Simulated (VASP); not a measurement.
# MnHg (P4/mmm) in VASP: a series of runs, part 2 of 2

VASP 6.6.1. The steps go on from the part before.

**3. Electric field gradients, PBE, collinear spin, ferromagnetic start (18.98 Å³/atom)**

This run uses another cell than the first one, of 18.98 Å³/atom.

Input file INCAR:

```
SYSTEM = MnHg
ALGO = Normal
EDIFF = 1E-8
ENCUT = 520
GGA = PE
ISIF = 2
ISMEAR = -1
ISPIN = 2
LASPH = .TRUE.
LCHARG = .FALSE.
LEFG = .TRUE.
LMAXMIX = 4
LORBIT = 11
LREAL = .FALSE.
LWAVE = .FALSE.
MAGMOM = 4 0
NBANDS = 24
NELM = 150
PREC = Accurate
SIGMA = 0.05
```

Input file KPOINTS:

```
k-points
0
G
  11 11 11
  0 0 0
```

Input file POSCAR:

```
MnHg
1.0
    3.3524869601      0.0000000000      0.0000000000
    0.0000000000      3.3524869601      0.0000000000
    0.0000000000      0.0000000000      3.3779772807
Mn Hg
1 1
Direct
    0.5000000000      0.5000000000      0.5000000000
    0.0000000000      0.0000000000      0.0000000000
```

Potentials or basis: VASP PAW PBE potentials, release 64 (Mn_pv, Hg).

Launch:

```
$ cat potpaw_PBE.64/Mn_pv/POTCAR potpaw_PBE.64/Hg/POTCAR > POTCAR
$ mpirun -np 1 vasp_std > vasp.out
```

OUTCAR:

```text
SYSTEM = MnHg
   EDIFF = 1E-8
   ENCUT = 520
   GGA = PE
   ISIF = 2
   ISMEAR = -1
   ISPIN = 2
   LASPH = .TRUE.
   LORBIT = 11
   LREAL = .FALSE.
   NELM = 150
   PREC = Accurate

 ion  position               nearest neighbor table
   1  0.500  0.500  0.500-   2 2.91   2 2.91   2 2.91   2 2.91   2 2.91   2 2.91   2 2.91   2 2.91

   2  0.000  0.000  0.000-   1 2.91   1 2.91   1 2.91   1 2.91   1 2.91   1 2.91   1 2.91   1 2.91

  LATTYP: Found a simple tetragonal cell.
 ALAT       =     3.3524869601
 C/A-ratio  =     1.0076034063

  Lattice vectors:

 A1 = (   3.3524869601,   0.0000000000,   0.0000000000)
 A2 = (   0.0000000000,   3.3524869601,   0.0000000000)
 A3 = (   0.0000000000,   0.0000000000,   3.3779772807)

Analysis of symmetry for initial positions (statically):
=====================================================================
 Subroutine PRICEL returns:
 Original cell was already a primitive cell.

 Routine SETGRP: Setting up the symmetry group for a
 simple tetragonal supercell.

 Subroutine GETGRP returns: Found 16 space group operations
 (whereof 16 operations were pure point group operations)
 out of a pool of 16 trial point group operations.

The static configuration has the point symmetry D_4h.

Analysis of symmetry for dynamics (positions and initial velocities):
=====================================================================
 Subroutine PRICEL returns:
 Original cell was already a primitive cell.

 Routine SETGRP: Setting up the symmetry group for a
 simple tetragonal supercell.

 Subroutine GETGRP returns: Found 16 space group operations
 (whereof 16 operations were pure point group operations)
 out of a pool of 16 trial point group operations.

The dynamic configuration has the point symmetry D_4h.

Analysis of structural, dynamic, and magnetic symmetry:
=====================================================================
 Subroutine PRICEL returns:
 Original cell was already a primitive cell.

 Routine SETGRP: Setting up the symmetry group for a
 simple tetragonal supercell.

 Subroutine GETGRP returns: Found 16 space group operations
 (whereof 16 operations were pure point group operations)
 out of a pool of 16 trial point group operations.

The overall configuration has the point symmetry D_4h.

 Subroutine INISYM returns: Found 16 space group operations
 (whereof 16 operations are pure point group operations),
 and found     1 'primitive' translations

----------------------------------------------------------------------------------------

                                     Primitive cell

  volume of cell :      37.9657

  direct lattice vectors                    reciprocal lattice vectors
     3.352486960  0.000000000  0.000000000     0.298286022  0.000000000  0.000000000
     0.000000000  3.352486960  0.000000000     0.000000000  0.298286022  0.000000000
     0.000000000  0.000000000  3.377977281     0.000000000  0.000000000  0.296035147

  length of vectors
     3.352486960  3.352486960  3.377977281     0.298286022  0.298286022  0.296035147

  position of ions in fractional coordinates (direct lattice)
[... 110 lines left out ...]
 spin polarized calculation
  energy-cutoff  :      520.00
  volume of cell :       37.97
 maximum number of plane-waves:      1035
 NGX is ok and might be reduce to    28

 number of electron      24.9999994 magnetization       4.0292687

 Free energy of the ion-electron system (eV)
  ---------------------------------------------------
  ext. energy  EPLUGINS =         0.00000000
  ---------------------------------------------------
  free energy    TOTEN  =        -8.49434797 eV

  energy without entropy =       -8.48367079  energy(sigma->0) =       -8.48900938

 E-fermi :   5.1830     XC(G=0): -11.4603

 val. band max:        5.1689790158   @ k =   0.0000   0.0000   0.2727
 cond. band min:       5.1843316313   @ k =   0.3636   0.3636   0.0909
 fundamental gap:      0.0153526155
 Fermi energy:         5.1830397777

 spin component 1

 k-point     1 :       0.0000    0.0000    0.0000
  band No.  band energies     occupation
      1     -45.1213      1.00000
      2     -45.1185      1.00000
      3     -45.1185      1.00000
      4      -4.2119      1.00000
      5      -2.9139      1.00000
      6      -2.9038      1.00000
[... 637 lines left out ...]
     23      21.4645      0.00000
     24      23.0540      0.00000

 [... further k-points ...]

 spin component 2

 k-point     1 :       0.0000    0.0000    0.0000
  band No.  band energies     occupation
      1     -40.9746      1.00000
      2     -40.9720      1.00000
      3     -40.9720      1.00000
      4      -3.9824      1.00000
      5      -2.8944      1.00000
      6      -2.8823      1.00000
[... 637 lines left out ...]
     23      21.8722      0.00000
     24      23.5179      0.00000

 [... further k-points ...]

------------------------ aborting loop because EDIFF is reached ----------------------------------------

  FORCE on cell =-STRESS in cart. coord.  units (eV):
  Direction    XX          YY          ZZ          XY          YZ          ZX
  --------------------------------------------------------------------------------------
  -------------------------------------------------------------------------------------
  Total       -0.4233160     -0.4233160     -0.4726844      0.0000000      0.0000000      0.0000000
  in kB      -17.8642320    -17.8642320    -19.9476149      0.0000000      0.0000000      0.0000000
  external PRESSURE =     -18.5586930 kB  Pullay stress =       0.0000000 kB

 VOLUME and BASIS-vectors are now :
 -----------------------------------------------------------------------------
  energy-cutoff  :      520.00
  volume of cell :       37.97
      direct lattice vectors                 reciprocal lattice vectors
     3.352486960  0.000000000  0.000000000     0.298286022  0.000000000  0.000000000
     0.000000000  3.352486960  0.000000000     0.000000000  0.298286022  0.000000000
     0.000000000  0.000000000  3.377977281     0.000000000  0.000000000  0.296035147

 POSITION                                       TOTAL-FORCE (eV/Angst)
 -----------------------------------------------------------------------------------
      1.67624      1.67624      1.68899         0.000000      0.000000      0.000000
      0.00000      0.00000      0.00000         0.000000      0.000000      0.000000
 -----------------------------------------------------------------------------------
    total drift:                                0.000000      0.000000      0.000000

  FREE ENERGIE OF THE ION-ELECTRON SYSTEM (eV)
  ---------------------------------------------------
  free  energy   TOTEN  =        -8.4943479662 eV

  energy  without entropy=       -8.4836707905  energy(sigma->0) =       -8.48900938

 Electric field gradients (V/A^2)
---------------------------------------------------------------------
 ion       V_xx      V_yy      V_zz      V_xy      V_xz      V_yz
---------------------------------------------------------------------
   1      -0.373    -0.373     0.746    -0.000    -0.000    -0.000
   2      -0.210    -0.210     0.419     0.000     0.000     0.000
---------------------------------------------------------------------

 Electric field gradients after diagonalization (V/A^2)
 (convention: |V_zz| > |V_xx| > |V_yy|)
----------------------------------------------------------------------
 ion       V_xx      V_yy      V_zz     asymmetry (V_yy - V_xx)/ V_zz
----------------------------------------------------------------------
   1      -0.373    -0.373     0.746       0.000
   2      -0.210    -0.210     0.419       0.000
----------------------------------------------------------------------

           NMR quadrupolar parameters

 Cq : quadrupolar parameter    Cq=e*Q*V_zz/h
 eta: asymmetry parameters     (V_yy - V_xx)/ V_zz
 Q  : nuclear electric quadrupole moment in mb (millibarn)
----------------------------------------------------------------------
 ion       Cq(MHz)       eta       Q (mb)
----------------------------------------------------------------------
   1       0.002       0.000       1.000
   2       0.001       0.000       1.000
----------------------------------------------------------------------

 total charge

# of ion       s       p       d       tot
------------------------------------------
    1        0.247   6.162   4.955  11.364
    2        0.816   0.488   9.254  10.558
--------------------------------------------------
tot          1.063   6.649  14.209  21.921

 magnetization (x)

# of ion       s       p       d       tot
------------------------------------------
    1        0.030   0.018   3.868   3.916
    2       -0.037  -0.056   0.047  -0.047
--------------------------------------------------
tot         -0.007  -0.038   3.914   3.869
```

It took 3.5 min on 1 thread of Intel Xeon Platinum 8488C (Sapphire Rapids), shared host; peak memory 0.3 GiB.

Results:

```yaml
Free_energy: -8.4943 eV
Pressure: -1.9 GPa
Net_moment: 4.03 μB per cell
Site_moments: Mn +3.92; Hg -0.05 μB
Largest_electric_field_gradient_by_atom: Mn +0.7; Hg +0.4 V/Å²
Valence_electrons_inside_the_program's_atomic_spheres: Mn 11.36; Hg 10.56
```

Stress tensor (GPa, compression positive):
```
-1.79  0.00  0.00
 0.00 -1.79  0.00
 0.00  0.00 -1.99
```

Electric field gradients, principal values (V/Å²):
```tsv
atom	least	middle	greatest (by size)
1 Mn	-0.373	-0.373	0.746
2 Hg	-0.210	-0.210	0.419
```

Caveat: without QUAD_EFG the Cq values of the log hold for a quadrupole moment of 1 mb, not for the nuclei; spin-orbit coupling is left out, which moves the levels of the heavy elements.
